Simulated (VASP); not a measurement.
# MgB2 (P6/mmm) in VASP: single point with r2SCAN

Aim: the single point of MgB2 with r2SCAN.

Everything below comes from runs of VASP 6.6.1. Logs are shortened: lines on timing, memory, paths and dates and some standing lists are left out, and cuts for length are marked.

## Step 1: The cell of the first run

It takes space group P6/mmm (No. 191, hexagonal). The conventional cell has a = 3.066 Å, b = 3.066 Å, c = 3.520 Å, α = 90.00°, β = 90.00°, γ = 120.00°. Within 3.3 Å of Mg (site symmetry 6/mmm) lie 12 B at 2.50 Å and 6 Mg at 3.07 Å. B (site symmetry -6m2) has 3 B at 1.77 Å within 2.4 Å.

## Step 2: Single point, r2SCAN

File POSCAR:

```
MgB2
1.0
    3.0658335992      0.0000000000      0.0000000000
   -1.5329167996      2.6550897807      0.0000000000
    0.0000000000      0.0000000000      3.5201620571
Mg B
1 2
Direct
    0.0000000000      0.0000000000      0.0000000000
    0.3333333333      0.6666666667      0.5000000000
    0.6666666667      0.3333333333      0.5000000000
```

File INCAR.step1:

```
PREC = Accurate
ENCUT = 660
ISMEAR = 0
SIGMA = 0.1
LREAL = False
LASPH = True
NELM = 120
NBANDS = 11
GGA = PE
ALGO = Normal
EDIFF = 1E-5
LWAVE = True
LCHARG = False
GGA_COMPAT = False
```

File INCAR.step2:

```
PREC = Accurate
ENCUT = 660
EDIFF = 1E-6
ISMEAR = 0
SIGMA = 0.1
LREAL = False
LASPH = True
NELM = 120
ALGO = Normal
ISIF = 2
LWAVE = False
LCHARG = True
METAGGA = R2SCAN
LMIXTAU = True
LELF = True
LVHAR = True
NBANDS = 11
ISTART = 1
GGA_COMPAT = False
```

File KPOINTS:

```
regular mesh
0
Gamma
  15 15 12
```

Potentials or basis: VASP PAW PBE potentials, release 64 (Mg, B).

The run is started by

```bash
$ cat potpaw_PBE.64/Mg/POTCAR potpaw_PBE.64/B/POTCAR > POTCAR
$ cp INCAR.step1 INCAR
$ mpirun -np 1 vasp_std > vasp.out
$ cp INCAR.step2 INCAR
$ mpirun -np 1 vasp_std > vasp.out
```

OUTCAR:

```text
PREC = Accurate
   ENCUT = 660
   EDIFF = 1E-6
   ISMEAR = 0
   LREAL = False
   LASPH = True
   NELM = 120
   ISIF = 2
   METAGGA = R2SCAN
   ISTART = 1

 ion  position               nearest neighbor table
   1  0.000  0.000  0.000-   2 2.50   3 2.50   2 2.50   3 2.50   3 2.50   3 2.50   2 2.50   2 2.50
                             3 2.50   3 2.50   2 2.50   2 2.50
   2  0.333  0.667  0.500-   3 1.77   3 1.77   3 1.77   1 2.50   1 2.50   1 2.50   1 2.50   1 2.50
                             1 2.50
   3  0.667  0.333  0.500-   2 1.77   2 1.77   2 1.77   1 2.50   1 2.50   1 2.50   1 2.50   1 2.50
                             1 2.50

  LATTYP: Found a hexagonal cell.
 ALAT       =     3.0658335992
 C/A-ratio  =     1.1481908405

  Lattice vectors:

 A1 = (   3.0658335992,   0.0000000000,   0.0000000000)
 A2 = (  -1.5329167996,   2.6550897807,   0.0000000000)
 A3 = (   0.0000000000,   0.0000000000,   3.5201620571)

Analysis of symmetry for initial positions (statically):
=====================================================================
 Subroutine PRICEL returns:
 Original cell was already a primitive cell.

 Routine SETGRP: Setting up the symmetry group for a
 hexagonal supercell.

 Subroutine GETGRP returns: Found 24 space group operations
 (whereof 24 operations were pure point group operations)
 out of a pool of 24 trial point group operations.

The static configuration has the point symmetry D_6h.

Analysis of symmetry for dynamics (positions and initial velocities):
=====================================================================
 Subroutine PRICEL returns:
 Original cell was already a primitive cell.

 Routine SETGRP: Setting up the symmetry group for a
 hexagonal supercell.

 Subroutine GETGRP returns: Found 24 space group operations
 (whereof 24 operations were pure point group operations)
 out of a pool of 24 trial point group operations.

The dynamic configuration has the point symmetry D_6h.

 Subroutine INISYM returns: Found 24 space group operations
 (whereof 24 operations are pure point group operations),
 and found     1 'primitive' translations

----------------------------------------------------------------------------------------

                                     Primitive cell

  volume of cell :      28.6543

  direct lattice vectors                    reciprocal lattice vectors
     3.065833599  0.000000000  0.000000000     0.326175563  0.188317549  0.000000000
    -1.532916800  2.655089781  0.000000000     0.000000000  0.376635098  0.000000000
     0.000000000  0.000000000  3.520162057     0.000000000  0.000000000  0.284077830

  length of vectors
     3.065833599  3.065833599  3.520162057     0.376635098  0.376635098  0.284077830

  position of ions in fractional coordinates (direct lattice)
     0.000000000  0.000000000  0.000000000
     0.333333333  0.666666667  0.500000000
     0.666666667  0.333333333  0.500000000

  ion indices of the primitive-cell ions
   primitive index   ion index
                 1           1
                 2           2
                 3           3

----------------------------------------------------------------------------------------

 KPOINTS: regular mesh

Automatic generation of k-mesh.
 Grid dimensions read from file:
 generate k-points for:   15   15   12

 Generating k-lattice:

  Cartesian coordinates                     Fractional coordinates (reciprocal lattice)
     0.021745038  0.012554503  0.000000000     0.066666667  0.000000000  0.000000000
     0.000000000  0.025109007  0.000000000     0.000000000  0.066666667  0.000000000
     0.000000000  0.000000000  0.023673153     0.000000000  0.000000000  0.083333333

  Length of vectors
     0.025109007  0.025109007  0.023673153

  Shift w.r.t. Gamma in fractional coordinates (k-lattice)
     0.000000000  0.000000000  0.000000000

 Subroutine IBZKPT returns following result:
 ===========================================

 Found    189 irreducible k-points:

 Following reciprocal coordinates:
            Coordinates               Weight
  0.000000  0.000000  0.000000      1.000000
  0.066667  0.000000  0.000000      6.000000
  0.133333  0.000000  0.000000      6.000000
  0.200000 -0.000000  0.000000      6.000000
  0.266667  0.000000  0.000000      6.000000
  0.333333  0.000000  0.000000      6.000000
[... 16 lines left out ...]
  0.333333  0.200000  0.000000     12.000000
  0.400000  0.200000  0.000000      6.000000
 [... further k-points ...]
   k-points           NKPTS =    189   k-points in BZ     NKDIM =    189   number of bands    NBANDS=     11
   number of dos      NEDOS =    301   number of ions     NIONS =      3
   total plane-waves  NPLWV =  23520
   dimension x,y,z NGX =    28 NGY =   28 NGZ =   30
   dimension x,y,z NGXF=    56 NGYF=   56 NGZF=   60
   ions per type =               1   2
   NGX,Y,Z   is equivalent  to a cutoff of  15.18, 15.18, 14.17 a.u.
   NGXF,Y,Z  is equivalent  to a cutoff of  30.37, 30.37, 28.34 a.u.
 SYSTEM =  unknown system
   PREC   = accura    normal or accurate (medium, high low for compatibility)
   ISTART =      1    job   : 0-new  1-cont  2-samecut
   ICHARG =      0    charge: 1-file 2-atom 10-const
   ISPIN  =      1    spin polarized calculation?
   LNONCOLLINEAR =      F non collinear calculations
   LSORBIT =      F    spin-orbit coupling
   LASPH  =      T    aspherical Exc in radial PAW
   ENCUT  =  660.0 eV  48.51 Ry    6.96 a.u.   6.42  6.42  7.37*2*pi/ulx,y,z
   NELM   =    120;   NELMIN=  2; NELMDL=  0     # of ELM steps
   EDIFF  = 0.1E-05   stopping-criterion for ELM
   LREAL  =      F    real-space projection
   EDIFFG = 0.1E-04   stopping-criterion for IOM
   NSW    =      0    number of steps for IOM
   IBRION =     -1    ionic relax: 0-MD 1-quasi-New 2-CG
   NFREE  =      0    steps in history (QN), initial steepest desc. (CG)
   ISIF   =      2    stress and relaxation
   ISYM   =      2    0-nonsym 1-usesym 2-fastsym
   POTIM  = 0.5000    time-step for ionic-motion
   TEBEG  =    0.0;   TEEND  =   0.0 temperature during run
   PSTRESS=    0.0 pullay stress
   NELECT =       8.0000    total number of electrons
   NUPDOWN=      -1.0000    fix difference up-down
   EMIN   =  10.00;   EMAX   =-10.00  energy-range for DOS
   EFERMI =   0.00;   METHOD = LEGACY
   ISMEAR =     0;   SIGMA  =   0.10  broadening in eV -4-tet -1-fermi 0-gaus
   EFERMI_NEDOS =   21; number of points for ismear=-14 and -15
   IALGO  =     38    algorithm
   IMIX   =      4    mixing-type and parameters
     AMIX     =   0.40;   BMIX     =  1.00
     AMIX_MAG =   1.60;   BMIX_MAG =  1.00
  volume/ion in A,a.u.               =       9.55        64.46
  Fermi-wavevector in a.u.,A,eV,Ry     =   1.069978  2.021964 15.576657  1.144852
  Thomas-Fermi vector in A             =   2.205674
   LORBIT       =      0    0 simple, 1 ext, 2 COOP (PROOUT), +10 PAW based schemes
   METAGGA = R2SCAN    functional components
   LHFCALC =     F    Hartree Fock is set to
   AEXX    =    0.0000 exact exchange contribution
   IVDW    =     0    specifies the selected vdW correction
   LEPSILON=     F    determine dielectric tensor
   LRPA    =     F    only Hartree local field effects (RPA)
 non-spin polarized calculation
 Gauss-broadening in eV      SIGMA  =   0.10
  energy-cutoff  :      660.00
  volume of cell :       28.65
 maximum number of plane-waves:      1128
 NGX is ok and might be reduce to    28

 number of electron       8.0000000 magnetization

 Free energy of the ion-electron system (eV)
  ---------------------------------------------------
  ext. energy  EPLUGINS =         0.00000000
  ---------------------------------------------------
  free energy    TOTEN  =       -19.41016657 eV

  energy without entropy =      -19.40707387  energy(sigma->0) =      -19.40862022

 E-fermi :   5.3703     XC(G=0): -11.5792

 val. band max:        5.3591936888   @ k =   0.1333   0.0000   0.3333
 cond. band min:       5.3805104653   @ k =   0.0667   0.0000   0.0833
 fundamental gap:      0.0213167766
 Fermi energy:         5.3702872335

 k-point     1 :       0.0000    0.0000    0.0000
  band No.  band energies     occupation
      1      -7.9333      2.00000
      2       2.1523      2.00000
      3       5.7936      0.00000
      4       5.7936      0.00000
      5       7.2891      0.00000
      6      12.1032      0.00000
      7      12.1032      0.00000
      8      14.0874      0.00000
      9      16.3174      0.00000
     10      19.4133      0.00000
     11      22.7374      0.00000

 k-point     2 :       0.0667    0.0000    0.0000
  band No.  band energies     occupation
      1      -7.8509      2.00000
      2       2.2333      2.00000
      3       5.3538      1.18484
      4       5.5885      0.00203
      5       7.3594      0.00000
      6      12.0865      0.00000
      7      12.4777      0.00000
      8      14.2774      0.00000
      9      15.9908      0.00000
     10      19.8086      0.00000
     11      22.3319      0.00000

 k-point     3 :       0.1333    0.0000    0.0000
  band No.  band energies     occupation
      1      -7.6046      2.00000
      2       2.4749      2.00000
      3       4.2567      2.00000
      4       5.0947      1.99990
      5       7.5794      0.00000
      6      11.8804      0.00000
      7      13.4758      0.00000
      8      14.8245      0.00000
      9      15.0954      0.00000
     10      20.8642      0.00000
     11      21.5063      0.00000

 k-point     4 :       0.2000   -0.0000    0.0000
  band No.  band energies     occupation
      1      -7.1961      2.00000
      2       2.8577      2.00000
      3       2.8734      2.00000
      4       4.5123      2.00000
      5       7.9413      0.00000
      6      11.5081      0.00000
      7      13.8263      0.00000
      8      14.8832      0.00000
      9      15.3602      0.00000
     10      20.8340      0.00000
     11      21.0968      0.00000

 k-point     5 :       0.2667    0.0000    0.0000
  band No.  band energies     occupation
      1      -6.6288      2.00000
      2       1.3736      2.00000
      3       3.4197      2.00000
      4       3.9694      2.00000
      5       8.4160      0.00000
      6      11.1339      0.00000
      7      12.3913      0.00000
      8      15.3912      0.00000
      9      16.5373      0.00000
     10      20.2364      0.00000
     11      20.8137      0.00000
[... 211 lines left out ...]
 k-point    21 :       0.2000    0.2000    0.0000
  band No.  band energies     occupation
      1      -5.7504      2.00000
      2       0.5389      2.00000
      3       1.7905      2.00000
      4       4.2615      2.00000
      5       9.4143      0.00000
      6      10.9154      0.00000
      7      13.2856      0.00000
      8      13.6953      0.00000
      9      17.0727      0.00000
     10      17.2536      0.00000
     11      19.4101      0.00000

 k-point    22 :       0.2667    0.2000    0.0000
  band No.  band energies     occupation
      1      -4.9689      2.00000
      2      -0.5290      2.00000
      3       1.1175      2.00000
      4       4.9821      2.00000
      5       9.7968      0.00000
      6      10.1282      0.00000
      7      12.8259      0.00000
      8      14.3375      0.00000
      9      16.2440      0.00000
     10      17.6300      0.00000
     11      18.9040      0.00000

 k-point    23 :       0.3333    0.2000    0.0000
  band No.  band energies     occupation
      1      -4.0693      2.00000
      2      -1.6936      2.00000
      3       0.7830      2.00000
      4       5.7321      0.00000
      5       8.7834      0.00000
      6      10.8774      0.00000
      7      12.2831      0.00000
      8      14.4338      0.00000
      9      15.7607      0.00000
     10      18.2355      0.00000
     11      19.1538      0.00000

 k-point    24 :       0.4000    0.2000    0.0000
  band No.  band energies     occupation
      1      -3.3463      2.00000
      2      -2.5172      2.00000
      3       0.6802      2.00000
      4       6.1530      0.00000
      5       8.2702      0.00000
      6      11.4739      0.00000
      7      11.7780      0.00000
      8      14.3736      0.00000
      9      15.6027      0.00000
     10      18.2646      0.00000
     11      20.1996      0.00000

 [... further k-points ...]

------------------------ aborting loop because EDIFF is reached ----------------------------------------

  FORCE on cell =-STRESS in cart. coord.  units (eV):
  Direction    XX          YY          ZZ          XY          YZ          ZX
  --------------------------------------------------------------------------------------
  -------------------------------------------------------------------------------------
  Total       -0.0497439     -0.0497439     -0.1146944     -0.0000000      0.0000000      0.0000000
  in kB       -2.7813771     -2.7813771     -6.4130188     -0.0000000      0.0000000      0.0000000
  external PRESSURE =      -3.9919244 kB  Pullay stress =       0.0000000 kB

 VOLUME and BASIS-vectors are now :
 -----------------------------------------------------------------------------
  energy-cutoff  :      660.00
  volume of cell :       28.65
      direct lattice vectors                 reciprocal lattice vectors
     3.065833599  0.000000000  0.000000000     0.326175563  0.188317549  0.000000000
    -1.532916800  2.655089781  0.000000000     0.000000000  0.376635098  0.000000000
     0.000000000  0.000000000  3.520162057     0.000000000  0.000000000  0.284077830

 POSITION                                       TOTAL-FORCE (eV/Angst)
 -----------------------------------------------------------------------------------
      0.00000      0.00000      0.00000        -0.000000     -0.000000      0.000000
     -0.00000      1.77006      1.76008         0.000000      0.000000     -0.000000
      1.53292      0.88503      1.76008        -0.000000      0.000000      0.000000
 -----------------------------------------------------------------------------------
    total drift:                               -0.000000      0.000000     -0.000000

  FREE ENERGIE OF THE ION-ELECTRON SYSTEM (eV)
  ---------------------------------------------------
  free  energy   TOTEN  =       -19.4101665703 eV

  energy  without entropy=      -19.4070738669  energy(sigma->0) =      -19.40862022
```

It took 4.4 min on 1 thread of Intel Xeon 8481C, shared host; peak memory 0.24 GiB.

What came out:

```yaml
Free_energy: -19.4102 eV
Pressure: -0.4 GPa
Band_gap_on_the_k_mesh: zero (bands 4 and 5 overlap by 3.98 eV)
```

Caveat: the PAW data sets were made with another functional, which shifts forces and pressure a little.

The gap in the log of VASP goes by the Fermi energy; the results here count the filled bands.